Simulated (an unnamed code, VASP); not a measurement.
Two plane-wave programs on CaOs

Contents of INCAR:

```
  PREC = Accurate
  ENCUT = 520
  EDIFF = 1E-6
  ISMEAR = 0
  SIGMA = 0.1
  LREAL = False
  LASPH = True
  NELM = 100
  ALGO = Normal
  ISIF = 2
  LWAVE = False
  LCHARG = True
  GGA = PE
  LELF = True
  LVHAR = True
  NBANDS = 26
```

Contents of KPOINTS:

```
regular mesh
0
Gamma
  6 4 4
```

POSCAR

```
CaOs
1.0
    2.8727552690      0.0000000000      0.0000000000
    0.0000000000      4.7843361853      0.0000000000
   -0.8674310415      0.0000000000      5.8557867982
Ca Os
2 2
Direct
    0.0000000000      0.0000000000      0.0000000000
    0.5000000000      0.0000000000      0.5000000000
    0.2277901211      0.5000000000      0.8077403647
    0.7722098789      0.5000000000      0.1922596353
```

Input for the unnamed code:

```yaml
crystal:
  lattice:
    - [2.872755269, 0.0, 0.0]
    - [0.0, 4.7843361853, 0.0]
    - [-0.8674310415, 0.0, 5.8557867982]
  atoms:
    - { symbol: Ca, position: [0.0, 0.0, 0.0] }
    - { symbol: Ca, position: [0.5, 0.0, 0.5] }
    - { symbol: Os, position: [0.2277901211, 0.5, 0.8077403647] }
    - { symbol: Os, position: [0.7722098789, 0.5, 0.1922596353] }
basis:
  ecutwfc: 420
kpoints:
  mp_grid: { grid: [6, 4, 4] }
hamiltonian:
  xc: pbe
scf:
  occupations: { method: gaussian, width: 0.1 }
  lower_state_search: "off"
output:
  forces: true
  stress: true
  eigenvalues: true
```

Change from the starting cell: the structure that the rattled cell fell into.

Alike in both runs: task single point; functional PBE; k mesh 6 × 4 × 4; occupations gaussian, width 0.1 eV; no spin polarisation.

|  | VASP | unnamed code |
| --- | --- | --- |
| version | VASP 6.6.1 | unnamed code |
| potentials or method | VASP PAW PBE potentials, release 64 (Ca_sv, Os) | scalar-relativistic, plane waves, PAW |
| plane-wave cutoff (eV) | 520 | 420 |
| valence electrons in the cell | 36 | 52 |

```csv
,VASP,unnamed code,unnamed code less VASP
gap on the k mesh at the Fermi level (eV),none,none,-
pressure (GPa),0.0,-0.1,-0.07
"traceless stress, the component that is largest in VASP (GPa)",0.81,0.88,+0.072
rms of the force components (eV/Å),0.068,0.068,+0.0002
```

Atom by atom the forces differ by 0.010 eV/Å (rms over components). A gap of «none» marks a metal or a gap that the smearing closes. VASP's potentials hold 36 valence electrons a cell and the unnamed code's 52, so a difference there can come from the potentials and not from the codes.

The k mesh is coarse, so the values compare programs but aren't converged. Spin-orbit coupling is off throughout.

Time and hardware:

- unnamed code: 5.3 s of wall time on 1 thread of an Arm Neoverse V1, started by `dft run input.yaml --threads 1 --pin off --max-ram 2048MiB --backend cpu --events-out ev --progress --plain --runs-dir out`.

Each run was timed once on a shared host, so it is rough. A run may also have computed things that aren't shown. The unnamed code was a development build.
